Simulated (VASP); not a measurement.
# TiSi16 (a cell with a defect) in VASP: notebook

The runs below take TiSi16 (a cell with a defect) through single point, with PBE.

All numbers are computed with VASP 6.6.1; they aren't measurements. Logs are shortened: lines on timing, memory, paths and dates and some standing lists are left out, and cuts for length are marked.

**1. The cell of the first run**

The cell holds a defect, 17 atoms: a = 7.679 Å, b = 7.679 Å, c = 7.679 Å, α = 60.00°, β = 60.00°, γ = 60.00°.

**2. Single point, PBE**

INCAR reads:

```
PREC     = Accurate       # precision mode
ENCUT    = 520            # plane-wave cutoff, eV
EDIFF    = 1E-6           # SCF threshold, eV
ISMEAR   = 0              # smearing method
SIGMA    = 0.02           # smearing width, eV
LREAL    = Auto         
LASPH    = True           # aspherical terms in the spheres
NELM     = 60             # most SCF steps
ALGO     = Normal         # electronic algorithm
ISIF     = 2              # what is computed and relaxed
LWAVE    = False          # write WAVECAR
LCHARG   = False          # write CHGCAR
GGA      = PE             # functional
NBANDS   = 52             # bands
```

KPOINTS reads:

```
regular mesh
0
Gamma
  2 2 2
```

POSCAR reads:

```
TiSi16
1.0
    0.0000000000      5.4300000000      5.4300000000
    5.4300000000      0.0000000000      5.4300000000
    5.4300000000      5.4300000000      0.0000000000
Si Ti
16 1
Direct
   -0.0008822284      0.0042916206      0.0042549724
    0.1217862799      0.1281722836      0.1281641805
   -0.0001250460      0.0003710866      0.4988500921
    0.1221421731      0.1182232044      0.6325469613
   -0.0001065378      0.4988621547      0.0003089319
    0.1222644567      0.6325580110      0.1180815838
   -0.0093579190      0.5015174033      0.5014820442
    0.1225378453      0.6269656538      0.6268908840
    0.4924593923      0.0035993554      0.0035367403
    0.6256864641      0.1241466851      0.1238892265
    0.5021992634     -0.0158397790      0.5090780847
    0.6262489871      0.1189581952      0.6310379374
    0.5023034991      0.5091858195     -0.0161966851
    0.6262495396      0.6310791897      0.1188047882
    0.5049953039      0.5017781768      0.5017755985
    0.6290042357      0.6210340700      0.6205885820
    0.3762826888      0.3730670350      0.3728397790
```

Potentials or basis: VASP PAW PBE potentials, release 64 (Si, Ti_sv).

Run with:

```
$ cat potpaw_PBE.64/Si/POTCAR potpaw_PBE.64/Ti_sv/POTCAR > POTCAR
$ mpirun -np 1 vasp_std > vasp.out
```

OUTCAR:

```text
PREC = Accurate
   ENCUT = 520
   EDIFF = 1E-6
   ISMEAR = 0
   LREAL = Auto
   LASPH = True
   NELM = 60
   ISIF = 2
   GGA = PE

 ion  position               nearest neighbor table
   1  0.999  0.004  0.004-   2 2.32   4 2.33   6 2.33  10 2.34
   2  0.122  0.128  0.128-   1 2.32   9 2.32   3 2.32   5 2.32
   3  1.000  0.000  0.499-   2 2.32   8 2.34  12 2.34   4 2.34
   4  0.122  0.118  0.633-   1 2.33   3 2.34  11 2.38   7 2.40  17 2.76
   5  1.000  0.499  0.000-   2 2.32   8 2.34  14 2.34   6 2.34
   6  0.122  0.633  0.118-   1 2.33   5 2.34  13 2.38   7 2.40  17 2.76
   7  0.991  0.502  0.501-  16 2.27   8 2.40   4 2.40   6 2.40  17 2.42
   8  0.123  0.627  0.627-   3 2.34   5 2.34  15 2.40   7 2.40  17 2.76
   9  0.492  0.004  0.004-   2 2.32  12 2.34  14 2.34  10 2.35
  10  0.626  0.124  0.124-   1 2.34   9 2.35  13 2.42  11 2.42  17 2.70
  11  0.502  0.984  0.509-  16 2.28   4 2.38  12 2.39  10 2.42  17 2.44
  12  0.626  0.119  0.631-   9 2.34   3 2.34  11 2.39  15 2.40  17 2.76
  13  0.502  0.509  0.984-  16 2.28   6 2.38  14 2.39  10 2.42  17 2.44
  14  0.626  0.631  0.119-   9 2.34   5 2.34  13 2.39  15 2.40  17 2.76
  15  0.505  0.502  0.502-  16 2.27   8 2.40  12 2.40  14 2.40  17 2.42
  16  0.629  0.621  0.621-   7 2.27  15 2.27  11 2.28  13 2.28
  17  0.376  0.373  0.373-   7 2.42  15 2.42  11 2.44  13 2.44  10 2.70   8 2.76  14 2.76  12 2.76
                             6 2.76   4 2.76

  LATTYP: Found a face centered cubic cell.
 ALAT       =    10.8600000000

  Lattice vectors:

 A1 = (   0.0000000000,   5.4300000000,   5.4300000000)
 A2 = (   5.4300000000,   0.0000000000,   5.4300000000)
 A3 = (   5.4300000000,   5.4300000000,   0.0000000000)

Analysis of symmetry for initial positions (statically):
=====================================================================
 Subroutine PRICEL returns:
 Original cell was already a primitive cell.

 Routine SETGRP: Setting up the symmetry group for a
 face centered cubic supercell.

 Subroutine GETGRP returns: Found  1 space group operations
 (whereof  1 operations were pure point group operations)
 out of a pool of 48 trial point group operations.

The static configuration has the point symmetry C_1 .

Analysis of symmetry for dynamics (positions and initial velocities):
=====================================================================
 Subroutine PRICEL returns:
 Original cell was already a primitive cell.

 Routine SETGRP: Setting up the symmetry group for a
 face centered cubic supercell.

 Subroutine GETGRP returns: Found  1 space group operations
 (whereof  1 operations were pure point group operations)
 out of a pool of 48 trial point group operations.

The dynamic configuration has the point symmetry C_1 .

 Subroutine INISYM returns: Found  1 space group operations
 (whereof  1 operations are pure point group operations),
 and found     1 'primitive' translations

----------------------------------------------------------------------------------------

                                     Primitive cell

  volume of cell :     320.2060

  direct lattice vectors                    reciprocal lattice vectors
     0.000000000  5.430000000  5.430000000    -0.092081031  0.092081031  0.092081031
     5.430000000  0.000000000  5.430000000     0.092081031 -0.092081031  0.092081031
     5.430000000  5.430000000  0.000000000     0.092081031  0.092081031 -0.092081031

  length of vectors
     7.679179644  7.679179644  7.679179644     0.159489025  0.159489025  0.159489025

  position of ions in fractional coordinates (direct lattice)
     0.999117772  0.004291621  0.004254972
     0.121786280  0.128172284  0.128164181
     0.999874954  0.000371087  0.498850092
     0.122142173  0.118223204  0.632546961
     0.999893462  0.498862155  0.000308932
     0.122264457  0.632558011  0.118081584
[... 9 lines left out ...]
     0.629004236  0.621034070  0.620588582
     0.376282689  0.373067035  0.372839779

  ion indices of the primitive-cell ions
   primitive index   ion index
                 1           1
                 2           2
                 3           3
                 4           4
                 5           5
                 6           6
[... 9 lines left out ...]
                16          16
                17          17

----------------------------------------------------------------------------------------

 KPOINTS: regular mesh

Automatic generation of k-mesh.
 Grid dimensions read from file:
 generate k-points for:    2    2    2

 Generating k-lattice:

  Cartesian coordinates                     Fractional coordinates (reciprocal lattice)
    -0.046040516  0.046040516  0.046040516     0.500000000  0.000000000  0.000000000
     0.046040516 -0.046040516  0.046040516     0.000000000  0.500000000  0.000000000
     0.046040516  0.046040516 -0.046040516     0.000000000  0.000000000  0.500000000

  Length of vectors
     0.079744512  0.079744512  0.079744512

  Shift w.r.t. Gamma in fractional coordinates (k-lattice)
     0.000000000  0.000000000  0.000000000

 Subroutine IBZKPT returns following result:
 ===========================================

 Found      8 irreducible k-points:

 Following reciprocal coordinates:
            Coordinates               Weight
  0.000000  0.000000  0.000000      1.000000
  0.500000  0.000000  0.000000      1.000000
  0.000000  0.500000  0.000000      1.000000
  0.000000  0.000000  0.500000      1.000000
  0.500000  0.500000  0.500000      1.000000
  0.500000  0.500000  0.000000      1.000000
  0.000000  0.500000  0.500000      1.000000
  0.500000  0.000000  0.500000      1.000000
   k-points           NKPTS =      8   k-points in BZ     NKDIM =      8   number of bands    NBANDS=     52
   number of dos      NEDOS =    301   number of ions     NIONS =     17
   total plane-waves  NPLWV = 216000
   dimension x,y,z NGX =    60 NGY =   60 NGZ =   60
   dimension x,y,z NGXF=   120 NGYF=  120 NGZF=  120
   ions per type =              16   1
   NGX,Y,Z   is equivalent  to a cutoff of  12.99, 12.99, 12.99 a.u.
   NGXF,Y,Z  is equivalent  to a cutoff of  25.98, 25.98, 25.98 a.u.
 SYSTEM =  unknown system
   PREC   = accura    normal or accurate (medium, high low for compatibility)
   ISTART =      0    job   : 0-new  1-cont  2-samecut
   ICHARG =      2    charge: 1-file 2-atom 10-const
   ISPIN  =      1    spin polarized calculation?
   LNONCOLLINEAR =      F non collinear calculations
   LSORBIT =      F    spin-orbit coupling
   LASPH  =      T    aspherical Exc in radial PAW
   ENCUT  =  520.0 eV  38.22 Ry    6.18 a.u.  14.28 14.28 14.28*2*pi/ulx,y,z
   NELM   =     60;   NELMIN=  2; NELMDL= -5     # of ELM steps
   EDIFF  = 0.1E-05   stopping-criterion for ELM
   LREAL  =      T    real-space projection
   EDIFFG = 0.1E-04   stopping-criterion for IOM
   NSW    =      0    number of steps for IOM
   IBRION =     -1    ionic relax: 0-MD 1-quasi-New 2-CG
   NFREE  =      0    steps in history (QN), initial steepest desc. (CG)
   ISIF   =      2    stress and relaxation
   ISYM   =      2    0-nonsym 1-usesym 2-fastsym
   POTIM  = 0.5000    time-step for ionic-motion
   TEBEG  =    0.0;   TEEND  =   0.0 temperature during run
   PSTRESS=    0.0 pullay stress
   NELECT =      76.0000    total number of electrons
   NUPDOWN=      -1.0000    fix difference up-down
   EMIN   =  10.00;   EMAX   =-10.00  energy-range for DOS
   EFERMI =   0.00;   METHOD = LEGACY
   ISMEAR =     0;   SIGMA  =   0.02  broadening in eV -4-tet -1-fermi 0-gaus
   EFERMI_NEDOS =   21; number of points for ismear=-14 and -15
   IALGO  =     38    algorithm
   IMIX   =      4    mixing-type and parameters
     AMIX     =   0.40;   BMIX     =  1.00
     AMIX_MAG =   1.60;   BMIX_MAG =  1.00
  volume/ion in A,a.u.               =      18.84       127.11
  Fermi-wavevector in a.u.,A,eV,Ry     =   1.013607  1.915439 13.978610  1.027399
  Thomas-Fermi vector in A             =   2.146786
   LORBIT       =      0    0 simple, 1 ext, 2 COOP (PROOUT), +10 PAW based schemes
   GGA     = PE    functional components
   LHFCALC =     F    Hartree Fock is set to
   AEXX    =    0.0000 exact exchange contribution
   IVDW    =     0    specifies the selected vdW correction
   LEPSILON=     F    determine dielectric tensor
   LRPA    =     F    only Hartree local field effects (RPA)
 non-spin polarized calculation
 Gauss-broadening in eV      SIGMA  =   0.02
  energy-cutoff  :      520.00
  volume of cell :      320.21
 maximum number of plane-waves:      8646
 NGX is ok and might be reduce to    60

 number of electron      76.0000001 magnetization

 Free energy of the ion-electron system (eV)
  ---------------------------------------------------
  ext. energy  EPLUGINS =         0.00000000
  ---------------------------------------------------
  free energy    TOTEN  =       -92.20440198 eV

  energy without entropy =      -92.19983294  energy(sigma->0) =      -92.20211746

 E-fermi :   6.9070     XC(G=0):  -9.7518

 val. band max:        6.9048261671   @ k =   0.5000   0.0000   0.0000
 cond. band min:       6.9572942295   @ k =   0.0000   0.5000   0.0000
 fundamental gap:      0.0524680624
 Fermi energy:         6.9069582685

 k-point     1 :       0.0000    0.0000    0.0000
  band No.  band energies     occupation
      1     -49.8860      2.00000
      2     -26.2782      2.00000
      3     -26.2552      2.00000
      4     -26.2400      2.00000
      5      -5.7203      2.00000
      6      -3.5143      2.00000
[... 42 lines left out ...]
     49       8.1823      0.00000
     50       8.4651      0.00000

 k-point     2 :       0.5000    0.0000    0.0000
  band No.  band energies     occupation
      1     -49.8860      2.00000
      2     -26.2782      2.00000
      3     -26.2552      2.00000
      4     -26.2400      2.00000
      5      -5.0085      2.00000
      6      -4.8050      2.00000
[... 310 lines left out ...]
 k-point     8 :       0.5000    0.0000    0.5000
  band No.  band energies     occupation
      1     -49.8860      2.00000
      2     -26.2782      2.00000
      3     -26.2552      2.00000
      4     -26.2400      2.00000
      5      -4.6960      2.00000
      6      -4.5960      2.00000
[... 42 lines left out ...]
     49       9.8712      0.00000
     50      10.5266      0.00000
 [bands above 50 left out]

------------------------ aborting loop because EDIFF is reached ----------------------------------------

  FORCE on cell =-STRESS in cart. coord.  units (eV):
  Direction    XX          YY          ZZ          XY          YZ          ZX
  --------------------------------------------------------------------------------------
  -------------------------------------------------------------------------------------
  Total        8.2954039      7.8546365      7.8615744     -0.0816678     -0.2633901     -0.0754251
  in kB       41.5067409     39.3013248     39.3360391     -0.4086315     -1.3178941     -0.3773956
  external PRESSURE =      40.0480349 kB  Pullay stress =       0.0000000 kB

 VOLUME and BASIS-vectors are now :
 -----------------------------------------------------------------------------
  energy-cutoff  :      520.00
  volume of cell :      320.21
      direct lattice vectors                 reciprocal lattice vectors
     0.000000000  5.430000000  5.430000000    -0.092081031  0.092081031  0.092081031
     5.430000000  0.000000000  5.430000000     0.092081031 -0.092081031  0.092081031
     5.430000000  5.430000000  0.000000000     0.092081031  0.092081031 -0.092081031

 POSITION                                       TOTAL-FORCE (eV/Angst)
 -----------------------------------------------------------------------------------
      0.04641      5.44831      5.44851         0.002703      0.003565      0.003551
      1.39191      1.35723      1.35727        -0.000528      0.002357      0.002788
      2.71077      8.13808      5.43134         0.000880      0.004304      0.001720
      4.07668      4.09796      1.30518        -0.004276     -0.003855      0.007512
      2.71050      5.43110      8.13824         0.001392      0.001147      0.004887
      4.07597      1.30508      4.09869        -0.004258      0.006529     -0.004570
[... 9 lines left out ...]
      6.74201      6.78529      6.78771        -0.001955     -0.002864     -0.003151
      4.05027      4.06774      4.06897         0.004607      0.001960      0.000199
 -----------------------------------------------------------------------------------
    total drift:                                0.015509      0.000054     -0.002835

  FREE ENERGIE OF THE ION-ELECTRON SYSTEM (eV)
  ---------------------------------------------------
  free  energy   TOTEN  =       -92.2044019791 eV

  energy  without entropy=      -92.1998329431  energy(sigma->0) =      -92.20211746
```

Wall time 2.6 min (1 thread of Intel Xeon Platinum 8488C (Sapphire Rapids), shared host); peak memory 0.5 GiB.

Results:

```
Free energy            : -92.2044 eV
Pressure               : 4.0 GPa
Largest force          : 0.010 eV/Å
Band gap on the k mesh : zero (bands 38 and 39 overlap by 0.39 eV)
```

Forces on the atoms (eV/Å):
```
Si   0.003  0.004  0.004
Si  -0.001  0.002  0.003
Si   0.001  0.004  0.002
Si  -0.004 -0.004  0.008
Si   0.001  0.001  0.005
Si  -0.004  0.007 -0.005
Si  -0.001 -0.001  0.000
Si   0.002  0.000  0.000
Si  -0.003  0.001  0.001
Si   0.002 -0.007 -0.008
Si   0.001  0.002  0.002
Si  -0.002  0.002 -0.009
Si   0.002  0.003  0.003
Si  -0.002 -0.008  0.001
Si   0.002 -0.005 -0.002
Si  -0.002 -0.003 -0.003
Ti   0.005  0.002  0.000
```

Caveat: the k points lie up to 0.50 Å⁻¹ apart.

**3. Single point, PBE**

INCAR reads:

```
SYSTEM = TiSi16
ALGO = Normal
EDIFF = 1E-7
ENCUT = 520
GGA = PE
ISIF = 2
ISMEAR = 0
LASPH = .TRUE.
LCHARG = .TRUE.
LELF = .TRUE.
LREAL = Auto
LVHAR = .TRUE.
LWAVE = .FALSE.
NBANDS = 52
NELM = 100
PREC = Accurate
SIGMA = 0.02
```

KPOINTS reads:

```
k-points
0
G
  2 2 2
  0 0 0
```

POSCAR is that of step 2.

Potentials or basis: VASP PAW PBE potentials, release 64 (Si, Ti_sv).

Run with:

```
$ cat potpaw_PBE.64/Si/POTCAR potpaw_PBE.64/Ti_sv/POTCAR > POTCAR
$ mpirun -np 1 vasp_std > vasp.out
```

Wall time 3.3 min (1 thread of Intel Xeon Platinum 8488C (Sapphire Rapids), shared host); peak memory 0.5 GiB.

It converged, with:

```yaml
Free_energy: -92.2044 eV
Pressure: 4.0 GPa
Largest_force: 0.010 eV/Å
Band_gap_on_the_k_mesh: zero (bands 38 and 39 overlap by 0.39 eV)
```

Forces in eV/Å, atoms in the order of the input:
```
Si   0.003  0.004  0.004
Si  -0.001  0.002  0.003
Si   0.001  0.004  0.002
Si  -0.004 -0.004  0.007
Si   0.001  0.001  0.005
Si  -0.004  0.007 -0.005
Si  -0.001 -0.001  0.000
Si   0.002  0.000  0.000
Si  -0.003  0.001  0.001
Si   0.002 -0.007 -0.008
Si   0.001  0.002  0.002
Si  -0.002  0.002 -0.009
Si   0.002  0.003  0.003
Si  -0.002 -0.008  0.001
Si   0.002 -0.005 -0.002
Si  -0.002 -0.003 -0.003
Ti   0.005  0.002  0.000
```

Stress tensor (GPa, compression positive):
```
 4.15 -0.04 -0.04
-0.04  3.93 -0.13
-0.04 -0.13  3.93
```

Levels at points of the mesh, in eV from the Fermi level:
```csv
k point,band 34,band 35,band 36,band 37,band 38,band 39,band 40,band 41,band 42,band 43
"(0.00, 0.00, 0.00)",-0.97,-0.97,-0.96,-0.42,-0.38,-0.34,-0.12,-0.04,0.27,0.86
"(0.50, 0.00, 0.00)",-1.95,-1.35,-1.34,-0.27,0.00,0.09,0.46,0.49,0.86,1.23
"(0.00, 0.50, 0.00)",-1.94,-1.35,-1.33,-0.24,0.05,0.08,0.46,0.46,0.80,1.25
"(0.00, 0.00, 0.50)",-1.94,-1.35,-1.33,-0.24,0.05,0.08,0.46,0.46,0.80,1.25
"(0.50, 0.50, 0.50)",-1.95,-1.35,-1.34,-0.27,-0.02,0.09,0.46,0.49,0.86,1.23
"(0.50, 0.50, 0.00)",-1.99,-1.98,-1.85,-0.67,-0.02,0.58,0.59,1.13,1.36,1.73
"(0.00, 0.50, 0.50)",-1.97,-1.97,-1.87,-0.69,-0.02,0.57,0.64,1.12,1.34,1.77
"(0.50, 0.00, 0.50)",-1.99,-1.98,-1.85,-0.67,-0.02,0.58,0.59,1.13,1.36,1.73
```

Caveat: the k points lie up to 0.50 Å⁻¹ apart.

The gap in the log of VASP goes by the Fermi energy; the results here count the filled bands.